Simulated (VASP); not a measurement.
# SiC2N4 (Pn-3m) in VASP: single point with LDA

Aim: the single point of SiC2N4 with LDA.

Program: VASP 6.6.1. These are calculated values, not measurements. Logs are shortened: lines on timing, memory, paths and dates and some standing lists are left out, and cuts for length are marked.

## (1) The cell of the first run

Symmetry: Pn-3m, No. 224, cubic system. Conventional cell: a = 6.631 Å, b = 6.631 Å, c = 6.631 Å, α = 90.00°, β = 90.00°, γ = 90.00°. Si (site symmetry -43m) has 4 N at 1.67 Å within 2.2 Å. Within 1.6 Å of C (site symmetry -3m) lie 2 N at 1.20 Å. N (site symmetry 3m) has 1 C at 1.20 Å within 1.6 Å.

## (2) Single point, LDA

INCAR reads:

```
  PREC = Accurate
  ENCUT = 600
  EDIFF = 1E-6
  ISMEAR = 0
  SIGMA = 0.01
  LREAL = False
  LASPH = True
  NELM = 120
  ALGO = Normal
  ISIF = 2
  LWAVE = False
  LCHARG = False
  NBANDS = 45
  GGA_COMPAT = False
```

KPOINTS reads:

```
regular mesh
0
Gamma
  4 4 4
```

POSCAR reads:

```
SiC2N4
1.0
    6.6305330479      0.0000000000      0.0000000000
    0.0000000000      6.6305330479      0.0000000000
    0.0000000000      0.0000000000      6.6305330479
Si C N
2 4 8
Direct
    0.0000000000      0.0000000000      0.0000000000
    0.5000000000      0.5000000000      0.5000000000
    0.7500000000      0.7500000000      0.7500000000
    0.7500000000      0.2500000000      0.2500000000
    0.2500000000      0.2500000000      0.7500000000
    0.2500000000      0.7500000000      0.2500000000
    0.8545680737      0.8545680737      0.8545680737
    0.6454319263      0.3545680737      0.3545680737
    0.1454319263      0.1454319263      0.8545680737
    0.3545680737      0.6454319263      0.3545680737
    0.8545680737      0.1454319263      0.1454319263
    0.6454319263      0.6454319263      0.6454319263
    0.1454319263      0.8545680737      0.1454319263
    0.3545680737      0.3545680737      0.6454319263
```

Potentials or basis: VASP PAW LDA potentials, release 64 (Si, C, N).

Run with:

```console
cat potpaw_LDA.64/Si/POTCAR potpaw_LDA.64/C/POTCAR potpaw_LDA.64/N/POTCAR > POTCAR
mpirun -np 1 vasp_std > vasp.out
```

OUTCAR:

```text
PREC = Accurate
   ENCUT = 600
   EDIFF = 1E-6
   ISMEAR = 0
   LREAL = False
   LASPH = True
   NELM = 120
   ISIF = 2

 ion  position               nearest neighbor table
   1  0.000  0.000  0.000-   7 1.67   9 1.67  11 1.67  13 1.67
   2  0.500  0.500  0.500-   8 1.67  10 1.67  12 1.67  14 1.67
   3  0.750  0.750  0.750-   7 1.20  12 1.20
   4  0.750  0.250  0.250-   8 1.20  11 1.20
   5  0.250  0.250  0.750-   9 1.20  14 1.20
   6  0.250  0.750  0.250-  10 1.20  13 1.20
   7  0.855  0.855  0.855-   3 1.20   1 1.67
   8  0.645  0.355  0.355-   4 1.20   2 1.67
   9  0.145  0.145  0.855-   5 1.20   1 1.67
  10  0.355  0.645  0.355-   6 1.20   2 1.67
  11  0.855  0.145  0.145-   4 1.20   1 1.67
  12  0.645  0.645  0.645-   3 1.20   2 1.67
  13  0.145  0.855  0.145-   6 1.20   1 1.67
  14  0.355  0.355  0.645-   5 1.20   2 1.67

  LATTYP: Found a simple cubic cell.
 ALAT       =     6.6305330479

  Lattice vectors:

 A1 = (   6.6305330479,   0.0000000000,   0.0000000000)
 A2 = (   0.0000000000,   6.6305330479,   0.0000000000)
 A3 = (   0.0000000000,   0.0000000000,   6.6305330479)

Analysis of symmetry for initial positions (statically):
=====================================================================
 Subroutine PRICEL returns:
 Original cell was already a primitive cell.

 Routine SETGRP: Setting up the symmetry group for a
 simple cubic supercell.

 Subroutine GETGRP returns: Found 48 space group operations
 (whereof 24 operations were pure point group operations)
 out of a pool of 48 trial point group operations.

The static configuration has the point symmetry T_d .
 The point group associated with its full space group is O_h .

Analysis of symmetry for dynamics (positions and initial velocities):
=====================================================================
 Subroutine PRICEL returns:
 Original cell was already a primitive cell.

 Routine SETGRP: Setting up the symmetry group for a
 simple cubic supercell.

 Subroutine GETGRP returns: Found 48 space group operations
 (whereof 24 operations were pure point group operations)
 out of a pool of 48 trial point group operations.

The dynamic configuration has the point symmetry T_d .
 The point group associated with its full space group is O_h .

 Subroutine INISYM returns: Found 48 space group operations
 (whereof 24 operations are pure point group operations),
 and found     1 'primitive' translations

----------------------------------------------------------------------------------------

                                     Primitive cell

  volume of cell :     291.5045

  direct lattice vectors                    reciprocal lattice vectors
     6.630533048  0.000000000  0.000000000     0.150817437  0.000000000  0.000000000
     0.000000000  6.630533048  0.000000000     0.000000000  0.150817437  0.000000000
     0.000000000  0.000000000  6.630533048     0.000000000  0.000000000  0.150817437

  length of vectors
     6.630533048  6.630533048  6.630533048     0.150817437  0.150817437  0.150817437

  position of ions in fractional coordinates (direct lattice)
     0.000000000  0.000000000  0.000000000
     0.500000000  0.500000000  0.500000000
     0.750000000  0.750000000  0.750000000
     0.750000000  0.250000000  0.250000000
     0.250000000  0.250000000  0.750000000
     0.250000000  0.750000000  0.250000000
     0.854568074  0.854568074  0.854568074
     0.645431926  0.354568074  0.354568074
     0.145431926  0.145431926  0.854568074
     0.354568074  0.645431926  0.354568074
     0.854568074  0.145431926  0.145431926
     0.645431926  0.645431926  0.645431926
     0.145431926  0.854568074  0.145431926
     0.354568074  0.354568074  0.645431926

  ion indices of the primitive-cell ions
   primitive index   ion index
                 1           1
                 2           2
                 3           3
                 4           4
                 5           5
                 6           6
                 7           7
                 8           8
                 9           9
                10          10
                11          11
                12          12
                13          13
                14          14

----------------------------------------------------------------------------------------

 KPOINTS: regular mesh

Automatic generation of k-mesh.
 Grid dimensions read from file:
 generate k-points for:    4    4    4

 Generating k-lattice:

  Cartesian coordinates                     Fractional coordinates (reciprocal lattice)
     0.037704359  0.000000000  0.000000000     0.250000000  0.000000000  0.000000000
     0.000000000  0.037704359  0.000000000     0.000000000  0.250000000  0.000000000
     0.000000000  0.000000000  0.037704359     0.000000000  0.000000000  0.250000000

  Length of vectors
     0.037704359  0.037704359  0.037704359

  Shift w.r.t. Gamma in fractional coordinates (k-lattice)
     0.000000000  0.000000000  0.000000000

 Subroutine IBZKPT returns following result:
 ===========================================

 Found     10 irreducible k-points:

 Following reciprocal coordinates:
            Coordinates               Weight
  0.000000  0.000000  0.000000      1.000000
  0.250000  0.000000  0.000000      6.000000
  0.500000  0.000000  0.000000      3.000000
  0.250000  0.250000  0.000000     12.000000
  0.500000  0.250000  0.000000     12.000000
  0.500000  0.500000  0.000000      3.000000
  0.250000  0.250000  0.250000      8.000000
  0.500000  0.250000  0.250000     12.000000
  0.500000  0.500000  0.250000      6.000000
  0.500000  0.500000  0.500000      1.000000
   k-points           NKPTS =     10   k-points in BZ     NKDIM =     10   number of bands    NBANDS=     45
   number of dos      NEDOS =    301   number of ions     NIONS =     14
   total plane-waves  NPLWV = 157464
   dimension x,y,z NGX =    54 NGY =   54 NGZ =   54
   dimension x,y,z NGXF=   108 NGYF=  108 NGZF=  108
   ions per type =               2   4   8
   NGX,Y,Z   is equivalent  to a cutoff of  13.54, 13.54, 13.54 a.u.
   NGXF,Y,Z  is equivalent  to a cutoff of  27.08, 27.08, 27.08 a.u.
 SYSTEM =  unknown system
   PREC   = accura    normal or accurate (medium, high low for compatibility)
   ISTART =      0    job   : 0-new  1-cont  2-samecut
   ICHARG =      2    charge: 1-file 2-atom 10-const
   ISPIN  =      1    spin polarized calculation?
   LNONCOLLINEAR =      F non collinear calculations
   LSORBIT =      F    spin-orbit coupling
   LASPH  =      T    aspherical Exc in radial PAW
   ENCUT  =  600.0 eV  44.10 Ry    6.64 a.u.  13.24 13.24 13.24*2*pi/ulx,y,z
   NELM   =    120;   NELMIN=  2; NELMDL= -5     # of ELM steps
   EDIFF  = 0.1E-05   stopping-criterion for ELM
   LREAL  =      F    real-space projection
   EDIFFG = 0.1E-04   stopping-criterion for IOM
   NSW    =      0    number of steps for IOM
   IBRION =     -1    ionic relax: 0-MD 1-quasi-New 2-CG
   NFREE  =      0    steps in history (QN), initial steepest desc. (CG)
   ISIF   =      2    stress and relaxation
   ISYM   =      2    0-nonsym 1-usesym 2-fastsym
   POTIM  = 0.5000    time-step for ionic-motion
   TEBEG  =    0.0;   TEEND  =   0.0 temperature during run
   PSTRESS=    0.0 pullay stress
   NELECT =      64.0000    total number of electrons
   NUPDOWN=      -1.0000    fix difference up-down
   EMIN   =  10.00;   EMAX   =-10.00  energy-range for DOS
   EFERMI =   0.00;   METHOD = LEGACY
   ISMEAR =     0;   SIGMA  =   0.01  broadening in eV -4-tet -1-fermi 0-gaus
   EFERMI_NEDOS =   21; number of points for ismear=-14 and -15
   IALGO  =     38    algorithm
   IMIX   =      4    mixing-type and parameters
     AMIX     =   0.40;   BMIX     =  1.00
     AMIX_MAG =   1.60;   BMIX_MAG =  1.00
  volume/ion in A,a.u.               =      20.82       140.51
  Fermi-wavevector in a.u.,A,eV,Ry     =   0.987612  1.866316 13.270817  0.975378
  Thomas-Fermi vector in A             =   2.119079
   LORBIT       =      0    0 simple, 1 ext, 2 COOP (PROOUT), +10 PAW based schemes
   GGA     = CA    functional components
   LHFCALC =     F    Hartree Fock is set to
   AEXX    =    0.0000 exact exchange contribution
   IVDW    =     0    specifies the selected vdW correction
   LEPSILON=     F    determine dielectric tensor
   LRPA    =     F    only Hartree local field effects (RPA)
 non-spin polarized calculation
 Gauss-broadening in eV      SIGMA  =   0.01
  energy-cutoff  :      600.00
  volume of cell :      291.50
 maximum number of plane-waves:      9808
 NGX is ok and might be reduce to    54

 number of electron      63.9999999 magnetization

 Free energy of the ion-electron system (eV)
  ---------------------------------------------------
  ext. energy  EPLUGINS =         0.00000000
  ---------------------------------------------------
  free energy    TOTEN  =      -127.30718975 eV

  energy without entropy =     -127.30718975  energy(sigma->0) =     -127.30718975

 E-fermi :  -1.7371     XC(G=0):  -6.8175

 val. band max:       -1.8345113041   @ k =   0.0000   0.0000   0.0000
 cond. band min:       2.3734708114   @ k =   0.2500   0.2500   0.2500
 fundamental gap:      4.2079821155
 Fermi energy:        -1.7371120735

 k-point     1 :       0.0000    0.0000    0.0000
  band No.  band energies     occupation
      1     -19.9907      2.00000
      2     -19.5737      2.00000
      3     -19.5737      2.00000
      4     -19.5737      2.00000
      5     -18.6034      2.00000
      6     -17.8335      2.00000
[... 36 lines left out ...]
     43       5.6799      0.00000
     44       5.6799      0.00000
[... 381 lines left out ...]
      3     -19.5786      2.00000
      4     -19.5786      2.00000
      5     -18.6072      2.00000
      6     -17.8332      2.00000
[... 36 lines left out ...]
     43       5.4037      0.00000
     44       5.7014      0.00000
 [bands above 44 left out]

------------------------ aborting loop because EDIFF is reached ----------------------------------------

  FORCE on cell =-STRESS in cart. coord.  units (eV):
  Direction    XX          YY          ZZ          XY          YZ          ZX
  --------------------------------------------------------------------------------------
  -------------------------------------------------------------------------------------
  Total        0.2422962      0.2422962      0.2422962     -0.0000000     -0.0000000     -0.0000000
  in kB        1.3317165      1.3317165      1.3317165     -0.0000000     -0.0000000     -0.0000000
  external PRESSURE =       1.3317165 kB  Pullay stress =       0.0000000 kB

 VOLUME and BASIS-vectors are now :
 -----------------------------------------------------------------------------
  energy-cutoff  :      600.00
  volume of cell :      291.50
      direct lattice vectors                 reciprocal lattice vectors
     6.630533048  0.000000000  0.000000000     0.150817437  0.000000000  0.000000000
     0.000000000  6.630533048  0.000000000     0.000000000  0.150817437  0.000000000
     0.000000000  0.000000000  6.630533048     0.000000000  0.000000000  0.150817437

 POSITION                                       TOTAL-FORCE (eV/Angst)
 -----------------------------------------------------------------------------------
      0.00000      0.00000      0.00000        -0.000000     -0.000000      0.000000
      3.31527      3.31527      3.31527        -0.000000     -0.000000     -0.000000
      4.97290      4.97290      4.97290        -0.000000     -0.000000      0.000000
      4.97290      1.65763      1.65763        -0.000000     -0.000000      0.000000
      1.65763      1.65763      4.97290        -0.000000     -0.000000     -0.000000
      1.65763      4.97290      1.65763        -0.000000     -0.000000      0.000000
      5.66624      5.66624      5.66624         0.076493      0.076493      0.076493
      4.27956      2.35098      2.35098        -0.076493      0.076493      0.076493
      0.96429      0.96429      5.66624        -0.076493     -0.076493      0.076493
      2.35098      4.27956      2.35098         0.076493     -0.076493      0.076493
      5.66624      0.96429      0.96429         0.076493     -0.076493     -0.076493
      4.27956      4.27956      4.27956        -0.076493     -0.076493     -0.076493
      0.96429      5.66624      0.96429        -0.076493      0.076493     -0.076493
      2.35098      2.35098      4.27956         0.076493      0.076493     -0.076493
 -----------------------------------------------------------------------------------
    total drift:                                0.000000     -0.000000     -0.000000

  FREE ENERGIE OF THE ION-ELECTRON SYSTEM (eV)
  ---------------------------------------------------
  free  energy   TOTEN  =      -127.3071897504 eV

  energy  without entropy=     -127.3071897504  energy(sigma->0) =     -127.30718975
```

It took 3.9 min on 1 thread of Intel Xeon 8481C, shared host; peak memory 0.38 GiB.

What came out:

| Quantity | Value |
| --- | --- |
| Free energy | -127.3072 eV |
| Pressure | 0.1 GPa |
| Largest force | 0.132 eV/Å |
| Band gap on the k mesh | 4.21 eV (least direct gap 4.22 eV) |

Forces in eV/Å, atoms in the order of the input:
```
Si   0.000  0.000  0.000
Si   0.000  0.000  0.000
C    0.000  0.000  0.000
C    0.000  0.000  0.000
C    0.000  0.000  0.000
C    0.000  0.000  0.000
N    0.076  0.076  0.076
N   -0.076  0.076  0.076
N   -0.076 -0.076  0.076
N    0.076 -0.076  0.076
N    0.076 -0.076 -0.076
N   -0.076 -0.076 -0.076
N   -0.076  0.076 -0.076
N    0.076  0.076 -0.076
```

A k mesh can miss the band edges. A hybrid or GW would open this gap; LDA tends to underestimate it.
